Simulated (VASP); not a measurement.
# AlGa3As4 (Amm2) in VASP: settings compared

Aim: see how the results for AlGa3As4 move with the level of theory and the settings. Levels: PBE, r2SCAN. Tasks: single point.

Program: VASP 6.6.1. These are calculated values, not measurements. Logs are shortened: lines on timing, memory, paths and dates and some standing lists are left out, and cuts for length are marked.

### 1 The cell of the first run

The structure is orthorhombic, space group Amm2 (No. 38). The conventional cell has a = 4.012 Å, b = 8.021 Å, c = 11.329 Å, α = 90.00°, β = 90.00°, γ = 90.00°. Al (site symmetry mm2) has 4 As at 2.45 Å within 3.2 Å. Within 3.2 Å of Ga (site symmetry m) lie 4 As at 2.45 to 2.46 Å. Within 3.2 Å of Ga (site symmetry mm2) lie 4 As at 2.45 to 2.46 Å. As (site symmetry mm2) has 2 Al at 2.45 Å and 2 Ga at 2.45 Å within 3.2 Å. Within 3.2 Å of As (site symmetry m) lie 1 Al at 2.45 Å and 3 Ga at 2.45 to 2.46 Å. Within 3.2 Å of As (site symmetry mm2) lie 4 Ga at 2.46 Å.

### 2 Single point, PBE

Input file INCAR:

```
SYSTEM = AlGa3As4
PREC     = Accurate       ! precision mode
ENCUT    = 500            ! plane-wave cutoff, eV
EDIFF    = 1E-6           ! SCF threshold, eV
ISMEAR   = -1             ! smearing method
SIGMA    = 0.02           ! smearing width, eV
LREAL    = .False.        ! projectors in reciprocal space
LASPH    = .True.         ! aspherical terms in the spheres
NELM     = 120            ! most SCF steps
ALGO     = Normal         ! electronic algorithm
ISIF     = 2              ! what is computed and relaxed
LWAVE    = .False.        ! write WAVECAR
LCHARG   = .False.        ! write CHGCAR
GGA      = PE             ! functional
NBANDS   = 41             ! bands
GGA_COMPAT= .False.
```

Input file KPOINTS:

```
regular mesh
0
Gamma
  6 4 4
  0 0 0
```

Input file POSCAR:

```
AlGa3As4
1.0
    4.0123053743      0.0000000000      0.0000000000
    0.0000000000      4.0103010711      5.6646705986
    0.0000000000     -4.0103010711      5.6646705986
Al Ga As
1 3 4
Direct
    0.0000000000      0.0004024272      0.0004024272
    0.5000000000      0.0003885069      0.4996264072
    0.5000000000      0.4996264072      0.0003885069
    0.0000000000      0.4996897300      0.4996897300
    0.5000000000      0.1246902150      0.1246902150
    0.0000000000      0.1247619215      0.6254947796
    0.0000000000      0.6254947796      0.1247619215
    0.5000000000      0.6249460126      0.6249460126
```

Potentials or basis: VASP PAW PBE potentials, release 64 (Al, Ga_d, As).

Run with:

```bash
> cat potpaw_PBE.64/Al/POTCAR potpaw_PBE.64/Ga_d/POTCAR potpaw_PBE.64/As/POTCAR > POTCAR
> mpirun -np 1 vasp_std > vasp.out
```

OUTCAR:

```text
SYSTEM = AlGa3As4
   PREC = Accurate
   ENCUT = 500
   EDIFF = 1E-6
   ISMEAR = -1
   LREAL = .False.
   LASPH = .True.
   NELM = 120
   ISIF = 2
   GGA = PE

 ion  position               nearest neighbor table
   1  0.000  0.000  0.000-   5 2.45   5 2.45   7 2.45   6 2.45
   2  0.500  0.000  0.500-   5 2.45   6 2.46   6 2.46   8 2.46
   3  0.500  0.500  0.000-   5 2.45   7 2.46   7 2.46   8 2.46
   4  0.000  0.500  0.500-   6 2.45   7 2.45   8 2.46   8 2.46
   5  0.500  0.125  0.125-   1 2.45   1 2.45   3 2.45   2 2.45
   6  0.000  0.125  0.625-   1 2.45   4 2.45   2 2.46   2 2.46
   7  0.000  0.625  0.125-   1 2.45   4 2.45   3 2.46   3 2.46
   8  0.500  0.625  0.625-   4 2.46   4 2.46   2 2.46   3 2.46

  LATTYP: Found a base centered orthorhombic cell.
 ALAT       =     8.0206021422
 B/A-ratio  =     1.4125300066
 C/A-ratio  =     0.5002498944

  Lattice vectors:

 A1 = (   0.0000000000,   4.0103010711,  -5.6646705986)
 A2 = (   0.0000000000,   4.0103010711,   5.6646705986)
 A3 = (   4.0123053743,   0.0000000000,   0.0000000000)

Analysis of symmetry for initial positions (statically):
=====================================================================
 Subroutine PRICEL returns:
 Original cell was already a primitive cell.

 Routine SETGRP: Setting up the symmetry group for a
 base centered orthorhombic supercell.

 Subroutine GETGRP returns: Found  4 space group operations
 (whereof  4 operations were pure point group operations)
 out of a pool of  8 trial point group operations.

The static configuration has the point symmetry C_2v.

Analysis of symmetry for dynamics (positions and initial velocities):
=====================================================================
 Subroutine PRICEL returns:
 Original cell was already a primitive cell.

 Routine SETGRP: Setting up the symmetry group for a
 base centered orthorhombic supercell.

 Subroutine GETGRP returns: Found  4 space group operations
 (whereof  4 operations were pure point group operations)
 out of a pool of  8 trial point group operations.

The dynamic configuration has the point symmetry C_2v.

 Subroutine INISYM returns: Found  4 space group operations
 (whereof  4 operations are pure point group operations),
 and found     1 'primitive' translations

----------------------------------------------------------------------------------------

                                     Primitive cell

  volume of cell :     182.2954

  direct lattice vectors                    reciprocal lattice vectors
     4.012305374  0.000000000  0.000000000     0.249233273  0.000000000  0.000000000
     0.000000000  4.010301071  5.664670599     0.000000000  0.124678918  0.088266386
     0.000000000 -4.010301071  5.664670599     0.000000000 -0.124678918  0.088266386

  length of vectors
     4.012305374  6.940533673  6.940533673     0.249233273  0.152760556  0.152760556

  position of ions in fractional coordinates (direct lattice)
     0.000000000  0.000402427  0.000402427
     0.500000000  0.000388507  0.499626407
     0.500000000  0.499626407  0.000388507
     0.000000000  0.499689730  0.499689730
     0.500000000  0.124690215  0.124690215
     0.000000000  0.124761922  0.625494780
     0.000000000  0.625494780  0.124761922
     0.500000000  0.624946013  0.624946013

  ion indices of the primitive-cell ions
   primitive index   ion index
                 1           1
                 2           2
                 3           3
                 4           4
                 5           5
                 6           6
                 7           7
                 8           8

----------------------------------------------------------------------------------------

 KPOINTS: regular mesh

Automatic generation of k-mesh.
 Grid dimensions read from file:
 generate k-points for:    6    4    4

 Generating k-lattice:

  Cartesian coordinates                     Fractional coordinates (reciprocal lattice)
     0.041538879  0.000000000  0.000000000     0.166666667  0.000000000  0.000000000
     0.000000000  0.031169730  0.022066596     0.000000000  0.250000000 -0.000000000
     0.000000000 -0.031169730  0.022066596     0.000000000 -0.000000000  0.250000000

  Length of vectors
     0.041538879  0.038190139  0.038190139

  Shift w.r.t. Gamma in fractional coordinates (k-lattice)
     0.000000000  0.000000000  0.000000000

 Subroutine IBZKPT returns following result:
 ===========================================

 Found     28 irreducible k-points:

 Following reciprocal coordinates:
            Coordinates               Weight
  0.000000  0.000000  0.000000      1.000000
  0.166667  0.000000  0.000000      2.000000
  0.333333  0.000000  0.000000      2.000000
  0.500000  0.000000  0.000000      1.000000
  0.000000  0.250000 -0.000000      4.000000
  0.166667  0.250000 -0.000000      8.000000
[... 16 lines left out ...]
  0.333333 -0.250000  0.250000      4.000000
  0.500000 -0.250000  0.250000      2.000000
 [... further k-points ...]
   k-points           NKPTS =     28   k-points in BZ     NKDIM =     28   number of bands    NBANDS=     41
   number of dos      NEDOS =    301   number of ions     NIONS =      8
   total plane-waves  NPLWV =  87480
   dimension x,y,z NGX =    30 NGY =   54 NGZ =   54
   dimension x,y,z NGXF=    60 NGYF=  108 NGZF=  108
   ions per type =               1   3   4
   NGX,Y,Z   is equivalent  to a cutoff of  12.43, 12.93, 12.93 a.u.
   NGXF,Y,Z  is equivalent  to a cutoff of  24.86, 25.87, 25.87 a.u.
 SYSTEM =  AlGa3As4
   PREC   = accura    normal or accurate (medium, high low for compatibility)
   ISTART =      0    job   : 0-new  1-cont  2-samecut
   ICHARG =      2    charge: 1-file 2-atom 10-const
   ISPIN  =      1    spin polarized calculation?
   LNONCOLLINEAR =      F non collinear calculations
   LSORBIT =      F    spin-orbit coupling
   LASPH  =      T    aspherical Exc in radial PAW
   ENCUT  =  500.0 eV  36.75 Ry    6.06 a.u.   7.32 12.65 12.65*2*pi/ulx,y,z
   NELM   =    120;   NELMIN=  2; NELMDL= -5     # of ELM steps
   EDIFF  = 0.1E-05   stopping-criterion for ELM
   LREAL  =      F    real-space projection
   EDIFFG = 0.1E-04   stopping-criterion for IOM
   NSW    =      0    number of steps for IOM
   IBRION =     -1    ionic relax: 0-MD 1-quasi-New 2-CG
   NFREE  =      0    steps in history (QN), initial steepest desc. (CG)
   ISIF   =      2    stress and relaxation
   ISYM   =      2    0-nonsym 1-usesym 2-fastsym
   POTIM  = 0.5000    time-step for ionic-motion
   TEBEG  =    0.0;   TEEND  =   0.0 temperature during run
   PSTRESS=    0.0 pullay stress
   NELECT =      62.0000    total number of electrons
   NUPDOWN=      -1.0000    fix difference up-down
   EMIN   =  10.00;   EMAX   =-10.00  energy-range for DOS
   EFERMI =   0.00;   METHOD = LEGACY
   ISMEAR =    -1;   SIGMA  =   0.02  broadening in eV -4-tet -1-fermi 0-gaus
   EFERMI_NEDOS =   21; number of points for ismear=-14 and -15
   IALGO  =     38    algorithm
   IMIX   =      4    mixing-type and parameters
     AMIX     =   0.40;   BMIX     =  1.00
     AMIX_MAG =   1.60;   BMIX_MAG =  1.00
  volume/ion in A,a.u.               =      22.79       153.77
  Fermi-wavevector in a.u.,A,eV,Ry     =   1.142738  2.159463 17.767185  1.305851
  Thomas-Fermi vector in A             =   2.279436
   LORBIT       =      0    0 simple, 1 ext, 2 COOP (PROOUT), +10 PAW based schemes
   GGA     = PE    functional components
   LHFCALC =     F    Hartree Fock is set to
   AEXX    =    0.0000 exact exchange contribution
   IVDW    =     0    specifies the selected vdW correction
   LEPSILON=     F    determine dielectric tensor
   LRPA    =     F    only Hartree local field effects (RPA)
 non-spin polarized calculation
  energy-cutoff  :      500.00
  volume of cell :      182.30
 maximum number of plane-waves:      4666
 NGX is ok and might be reduce to    30
   NGX = 15   NGY = 25   NGZ = 25

 number of electron      62.0000006 magnetization

 Free energy of the ion-electron system (eV)
  ---------------------------------------------------
  ext. energy  EPLUGINS =         0.00000000
  ---------------------------------------------------
  free energy    TOTEN  =       -34.11564694 eV

  energy without entropy =      -34.11564694  energy(sigma->0) =      -34.11564694

 E-fermi :   4.2101     XC(G=0):  -9.4170

 val. band max:        3.8512970770   @ k =   0.0000   0.0000   0.0000
 cond. band min:       4.5535830105   @ k =   0.0000   0.0000   0.0000
 fundamental gap:      0.7022859335
 Fermi energy:         4.2101084550

 k-point     1 :       0.0000    0.0000    0.0000
  band No.  band energies     occupation
      1     -10.9336      2.00000
      2     -10.8959      2.00000
      3     -10.8872      2.00000
      4     -10.8364      2.00000
      5     -10.8348      2.00000
      6     -10.8292      2.00000
[... 33 lines left out ...]
     40       8.4065      0.00000
     41       8.4156      0.00000

 k-point     2 :       0.1667    0.0000    0.0000
  band No.  band energies     occupation
      1     -10.9305      2.00000
      2     -10.8945      2.00000
      3     -10.8912      2.00000
      4     -10.8473      2.00000
      5     -10.8321      2.00000
      6     -10.8241      2.00000
[... 33 lines left out ...]
     40       8.1331      0.00000
     41       8.6089      0.00000

 k-point     3 :       0.3333    0.0000    0.0000
  band No.  band energies     occupation
      1     -10.9269      2.00000
      2     -10.9024      2.00000
      3     -10.8952      2.00000
      4     -10.8642      2.00000
      5     -10.8276      2.00000
      6     -10.8174      2.00000
[... 875 lines left out ...]
      2     -10.9075      2.00000
      3     -10.8936      2.00000
      4     -10.8665      2.00000
      5     -10.8205      2.00000
      6     -10.8189      2.00000
[... 33 lines left out ...]
     40       9.4940      0.00000
     41       9.8182      0.00000

 k-point    24 :       0.5000   -0.2500    0.2500
  band No.  band energies     occupation
      1     -10.9271      2.00000
      2     -10.9164      2.00000
      3     -10.8973      2.00000
      4     -10.8686      2.00000
      5     -10.8171      2.00000
      6     -10.8152      2.00000
[... 33 lines left out ...]
     40      10.0714      0.00000
     41      10.2193      0.00000

 [... further k-points ...]

------------------------ aborting loop because EDIFF is reached ----------------------------------------

  FORCE on cell =-STRESS in cart. coord.  units (eV):
  Direction    XX          YY          ZZ          XY          YZ          ZX
  --------------------------------------------------------------------------------------
  -------------------------------------------------------------------------------------
  Total        3.1108554      3.0712393      3.0578426      0.0000000      0.0000000      0.0000000
  in kB       27.3410251     26.9928424     26.8751002      0.0000000      0.0000000      0.0000000
  external PRESSURE =      27.0696559 kB  Pullay stress =       0.0000000 kB

 VOLUME and BASIS-vectors are now :
 -----------------------------------------------------------------------------
  energy-cutoff  :      500.00
  volume of cell :      182.30
      direct lattice vectors                 reciprocal lattice vectors
     4.012305374  0.000000000  0.000000000     0.249233273  0.000000000  0.000000000
     0.000000000  4.010301071  5.664670599     0.000000000  0.124678918  0.088266386
     0.000000000 -4.010301071  5.664670599     0.000000000 -0.124678918  0.088266386

 POSITION                                       TOTAL-FORCE (eV/Angst)
 -----------------------------------------------------------------------------------
      0.00000      0.00000      0.00456         0.000000      0.000000     -0.012613
      2.00615     -2.00209      2.83242         0.000000     -0.015789      0.000627
      2.00615      2.00209      2.83242         0.000000      0.015789      0.000627
      0.00000      0.00000      5.66116         0.000000      0.000000      0.011996
      2.00615      0.00000      1.41266         0.000000      0.000000     -0.058538
      0.00000     -2.00809      4.24996         0.000000     -0.042757      0.029267
      0.00000      2.00809      4.24996         0.000000      0.042757      0.029267
      2.00615      0.00000      7.08023         0.000000      0.000000     -0.000633
 -----------------------------------------------------------------------------------
    total drift:                                0.000000      0.000000     -0.000785

  FREE ENERGIE OF THE ION-ELECTRON SYSTEM (eV)
  ---------------------------------------------------
  free  energy   TOTEN  =       -34.1156469409 eV

  energy  without entropy=      -34.1156469403  energy(sigma->0) =      -34.11564694
```

It took 1.9 min on 1 thread of AMD EPYC 9R45 (Zen 5), shared host; peak memory 0.34 GiB.

What came out:

```yaml
Free_energy: -34.1156 eV
Pressure: 2.7 GPa
Largest_force: 0.059 eV/Å
Band_gap_on_the_k_mesh: 0.70 eV
```

Forces on the atoms (eV/Å):
```
Al   0.000  0.000 -0.013
Ga   0.000 -0.016  0.001
Ga   0.000  0.016  0.001
Ga   0.000  0.000  0.012
As   0.000  0.000 -0.059
As   0.000 -0.043  0.029
As   0.000  0.043  0.029
As   0.000  0.000 -0.001
```

Caveat: semilocal functionals underestimate gaps, and a narrow one can read as zero. A k mesh can miss the band edges.

(Continued in part 2 of 2.)
